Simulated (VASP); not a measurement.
# Lu2BiN2 (I4/mmm) in VASP: a series of runs, part 2 of 2

VASP 6.6.1. Earlier steps stand in the parts before.

**3. Single point, PBE**

This run uses another cell than the first one, of 19.39 Å³/atom.

File INCAR:

```
PREC = Accurate ; ENCUT = 520
EDIFF = 1E-6 ; ISMEAR = -1
SIGMA = 0.1 ; LREAL = False
LASPH = True ; NELM = 60
ALGO = Normal ; ISIF = 2
LWAVE = False ; LCHARG = False
GGA = PE ; NBANDS = 46
```

File KPOINTS:

```
Automatic mesh
0
Gamma
  5 5 5
```

File POSCAR:

```
Lu2BiN2
1.0
    0.0000000000      4.1471636482     -0.0000001646
    4.1471636482      0.0000000000     -0.0000001646
    2.0735816003      2.0735816003     -5.6383991661
N Lu Bi
2 2 1
Direct
    0.2500000000      0.7500000000      0.5000000000
    0.7500000000      0.2500000000      0.5000000000
    0.3201716885      0.3201716885      0.3596566229
    0.6798283115      0.6798283115      0.6403433771
    0.0000000000      0.0000000000      0.0000000000
```

Potentials or basis: VASP PAW PBE potentials, release 64 (N, Lu, Bi_d).

Run with:

```console
$ cat potpaw_PBE.64/N/POTCAR potpaw_PBE.64/Lu/POTCAR potpaw_PBE.64/Bi_d/POTCAR > POTCAR
$ mpirun -np 1 vasp_std > vasp.out
```

It took 2.3 min on 1 thread of Oxide Virtual Turin-like, shared host; peak memory 0.23 GiB.

Results (log left out):

```
Free energy            : -33.7596 eV
Pressure               : 0.6 GPa
Largest force          : 0.101 eV/Å
Band gap on the k mesh : zero (an odd number of electrons rules out a gap without spin polarisation)
```

Forces on the atoms (eV/Å):
```
N    0.000  0.000  0.000
N    0.000  0.000  0.000
Lu   0.000  0.000  0.101
Lu   0.000  0.000 -0.101
Bi   0.000  0.000  0.000
```

Stress tensor (GPa, compression positive):
```
0.74 0.00 0.00
0.00 0.74 0.00
0.00 0.00 0.18
```

Levels at points of the mesh, in eV from the Fermi level:
```
           k point  band 34  band 35  band 36  band 37  band 38  band 39  band 40  band 41
(0.00, 0.00, 0.00)    -2.29    -0.93    -0.93     0.92     0.92     1.38     1.77     2.96
```

Caveat: spin-orbit coupling is left out, which moves the levels of the heavy elements.

**4. Relaxation of cell and atoms, PBE**

This run uses another cell than the first one, of 19.60 Å³/atom.

File INCAR:

```
SYSTEM = Lu2BiN2
PREC     = Accurate       ! precision mode
ENCUT    = 600            ! plane-wave cutoff, eV
EDIFF    = 1E-7           ! SCF threshold, eV
ISMEAR   = -1             ! smearing method
SIGMA    = 0.1            ! smearing width, eV
LREAL    = .False.        ! projectors in reciprocal space
LASPH    = .True.         ! aspherical terms in the spheres
NELM     = 100            ! most SCF steps
ALGO     = Normal         ! electronic algorithm
ISIF     = 3              ! what is computed and relaxed
LWAVE    = .False.        ! write WAVECAR
LCHARG   = .False.        ! write CHGCAR
GGA      = PE             ! functional
IBRION   = 2              ! ionic algorithm
NSW      = 60             ! ionic steps
EDIFFG   = -0.01          ! ionic threshold
```

File KPOINTS:

```
regular mesh
0
Gamma
  5 5 5
  0 0 0
```

File POSCAR:

```
Lu2BiN2
1.0
    0.0000000000      3.9442630000      0.0000000000
    3.9442630000      0.0000000000      0.0000000000
    1.9721310000      1.9721310000     -6.2980510000
N Lu Bi
2 2 1
Direct
    0.2500000000      0.7500000000      0.5000000000
    0.7500000000      0.2500000000      0.5000000000
    0.3440000000      0.3440000000      0.3120000000
    0.6560000000      0.6560000000      0.6880000000
    0.0000000000      0.0000000000      0.0000000000
```

Run with:

```console
$ cat potpaw_PBE.64/N/POTCAR potpaw_PBE.64/Lu/POTCAR potpaw_PBE.64/Bi_d/POTCAR > POTCAR
$ mpirun -np 1 vasp_std > vasp.out
```

Wall time 51 min (1 thread of Oxide Virtual Turin-like, shared host); peak memory 0.27 GiB.

It converged, with:

```
Free energy                           : -33.7649 eV
Relaxed volume                        : 19.44 Å³/atom
Relaxed cell                          : a = 4.156 Å, b = 4.156 Å, c = 6.348 Å, α = 70.89°, β = 70.89°, γ = 90.00°
Space group after relaxing (to 0.1 Å) : I4/mmm (No. 139)
Energy gained by relaxing             : 175.4 meV/atom
Ionic steps                           : 19
Pressure after relaxing               : 0.0 GPa
Band gap on the k mesh                : zero (an odd number of electrons rules out a gap without spin polarisation)
```

Forces in eV/Å, atoms in the order of the input:
```
N    0.000  0.000  0.000
N    0.000  0.000  0.000
Lu   0.000  0.000  0.003
Lu   0.000  0.000 -0.003
Bi   0.000  0.000  0.000
```

Step by step:
```tsv
step	energy change (eV)	largest force (eV/Å)	pressure (GPa)	volume (Å³)
1	0.0000	2.2521	-4.75	97.98
2	-0.2692	0.4404	7.28	89.98
3	-0.2972	0.9326	3.99	91.74
4	-0.5285	0.6009	2.81	94.93
5	-0.7511	0.5787	0.27	104.80
6	-0.7723	0.3363	0.76	102.58
7	-0.7932	0.1931	-3.12	104.96
8	-0.8005	0.0244	-1.90	104.16
9	-0.8394	0.0384	-1.54	102.18
10	-0.8672	0.1246	-0.82	99.20
11	-0.8675	0.1324	-0.73	98.89
12	-0.8714	0.2445	0.67	97.51
13	-0.8718	0.2179	0.32	97.83
14	-0.8760	0.0784	0.04	97.66
15	-0.8765	0.0083	-0.07	97.58
16	-0.8765	0.0124	-0.06	97.59
17	-0.8767	0.0095	-0.07	97.46
18	-0.8768	0.0006	0.04	97.07
19	-0.8768	0.0030	0.04	97.20
```

Final structure:
```
N Lu Bi
1.0
     0.00000    4.15647    0.00000
     4.15647    0.00000    0.00000
     2.07823    2.07823   -5.62613
N Lu Bi
2 2 1
Direct
  0.25000 0.75000 0.50000
  0.75000 0.25000 0.50000
  0.32061 0.32061 0.35877
  0.67939 0.67939 0.64123
  0.00000 0.00000 0.00000
```

Levels at points of the mesh, in eV from the Fermi level:
```
           k point  band 33  band 34  band 35  band 36  band 37  band 38  band 39  band 40  band 41  band 42
(0.00, 0.00, 0.00)    -2.66    -2.27    -0.94    -0.94     0.90     0.90     1.40     1.74     2.95     4.79
```

Caveat: spin-orbit coupling is left out, which moves the levels of the heavy elements.

**5. Relaxation of cell and atoms, PBE+D4**

This run uses another cell than the first one, of 19.60 Å³/atom.

File INCAR:

```
SYSTEM = Lu2BiN2
  ALGO = Normal
  EDIFF = 1E-6
  EDIFFG = -0.01
  ENCUT = 600
  GGA = PE
  IBRION = 2
  ISIF = 3
  ISMEAR = -4
  IVDW = 13
  LASPH = .TRUE.
  LCHARG = .FALSE.
  LREAL = .FALSE.
  LWAVE = .FALSE.
  NELM = 100
  NSW = 60
  PREC = Accurate
  SIGMA = 0.1
```

File KPOINTS:

```
k-points
0
G
  5 5 5
  0 0 0
```

POSCAR is that of step 4.

Run with:

```console
$ cat potpaw_PBE.64/N/POTCAR potpaw_PBE.64/Lu/POTCAR potpaw_PBE.64/Bi_d/POTCAR > POTCAR
$ mpirun -np 1 vasp_std > vasp.out
```

Wall time 75 min (1 thread of Oxide Virtual Turin-like, shared host); peak memory 0.28 GiB.

The run converged. Its results:

```yaml
Free_energy: -35.1235 eV
Relaxed_volume: 18.64 Å³/atom
Relaxed_cell: a = 4.108 Å, b = 4.108 Å, c = 6.240 Å, α = 70.78°, β = 70.78°, γ = 90.00°
Space_group_after_relaxing_to_0.1_Å: I4/mmm (No. 139)
Energy_gained_by_relaxing: 195.6 meV/atom
Ionic_steps: 28
Pressure_after_relaxing: 0.0 GPa
Band_gap_on_the_k_mesh: zero (an odd number of electrons rules out a gap without spin polarisation)
Dispersion_energy_per_atom: -0.305 eV
```

Forces in eV/Å, atoms in the order of the input:
```
N    0.000  0.000  0.000
N    0.000  0.000  0.000
Lu   0.000  0.000 -0.003
Lu   0.000  0.000  0.003
Bi   0.000  0.000  0.000
```

Stress tensor (GPa, compression positive):
```
-0.02  0.00  0.00
 0.00 -0.02  0.00
 0.00  0.00  0.08
```

Step by step:
```
step  energy change (eV)  largest force (eV/Å)  pressure (GPa)  volume (Å³)
   1              0.0000                2.2780           -7.23        97.98
   2             -0.2350                0.0509           10.28        85.96
   3             -0.3645                1.0179            2.75        90.12
   4             -0.5415                0.7338            2.39        92.06
   5             -0.8047                0.6488            1.71        97.94
   6             -0.8022                0.1023           -4.94       103.89
   7             -0.8564                0.2560           -1.81       100.90
   8             -0.9136                0.3293           -1.12        98.20
   9             -0.9215                0.5583            2.62        91.00
  10             -0.9533                0.4857            0.57        94.65
  11             -0.9538                0.5002            0.91        93.94
  12             -0.9496                0.2084           -1.90        94.16
  13             -0.9648                0.1722           -0.36        94.05
  14             -0.9739                0.1386            0.09        93.27
  15             -0.9753                0.0070            0.84        92.21
  16             -0.9767                0.0630            0.49        92.65
  17             -0.9749                0.1858           -0.77        93.55
  18             -0.9775                0.0277           -0.10        92.97
  19             -0.9775                0.0146            0.06        92.93
  20             -0.9775                0.0191            0.19        92.94
  21             -0.9775                0.0242            0.18        92.96
  22             -0.9777                0.0222           -0.06        93.29
  23             -0.9776                0.0225           -0.19        93.37
  24             -0.9777                0.0227           -0.21        93.33
  25             -0.9777                0.0225           -0.19        93.31
  26             -0.9777                0.0227           -0.18        93.30
  27             -0.9773                0.0516            0.31        92.90
  28             -0.9778                0.0027            0.01        93.19
```

Final structure:
```xyz
5
Lattice="0.0000 4.1077 0.0000 4.1077 0.0000 0.0000 2.0538 2.0538 -5.5230" Properties=species:S:1:pos:R:3 pbc="T T T"
N     4.1077    2.0538   -2.7615
N     2.0538    4.1077   -2.7615
Lu    2.0538    2.0538   -1.9448
Lu    4.1077    4.1077   -3.5782
Bi    0.0000    0.0000    0.0000
```

Levels at points of the mesh, in eV from the Fermi level:
```csv
k point,band 33,band 34,band 35,band 36,band 37,band 38,band 39,band 40,band 41,band 42
"(0.00, 0.00, 0.00)",-2.82,-2.46,-1.07,-1.07,0.91,0.91,1.51,1.78,2.97,5.00
```

Caveat: spin-orbit coupling is left out, which moves the levels of the heavy elements; tetrahedron occupations give inexact forces and stress in metals.

**6. Overview**

```tsv
task	level	cell	cutoff (eV)	smearing	gap on the mesh (eV)	pressure (GPa)	relaxed volume (Å³/atom)	largest force (eV/Å)
single point	PBE+D4	a = 4.099, b = 4.099, c = 6.246 Å, angles 70.8, 70.8, 90.0°, 5 atoms, atomic positions A	520	tetrahedron	none	0.6	-	0.13
single point	PBE	a = 4.147, b = 4.147, c = 6.355 Å, angles 71.0, 71.0, 90.0°, 5 atoms, atomic positions B	520	fermi-dirac 0.1 eV	none	0.6	-	0.10
relaxation of cell and atoms	PBE	relaxed from a = 3.944, b = 3.944, c = 6.888 Å, angles 73.4, 73.4, 90.0°, 5 atoms, atomic positions C	600	fermi-dirac 0.1 eV	none	0.0	19.44	-
relaxation of cell and atoms	PBE+D4	relaxed from a = 3.944, b = 3.944, c = 6.888 Å, angles 73.4, 73.4, 90.0°, 5 atoms, atomic positions C	600	tetrahedron	none	0.0	18.64	-
```

Alike in all rows: potentials or basis VASP PAW PBE potentials, release 64 (N, Lu, Bi_d); no spin polarisation; k mesh 5 × 5 × 5.

Caveats: spin-orbit coupling is left out, which moves the levels of the heavy elements; tetrahedron occupations give inexact forces and stress in metals (at least some runs).

Absolute energies hang on the potentials; compare differences alone.
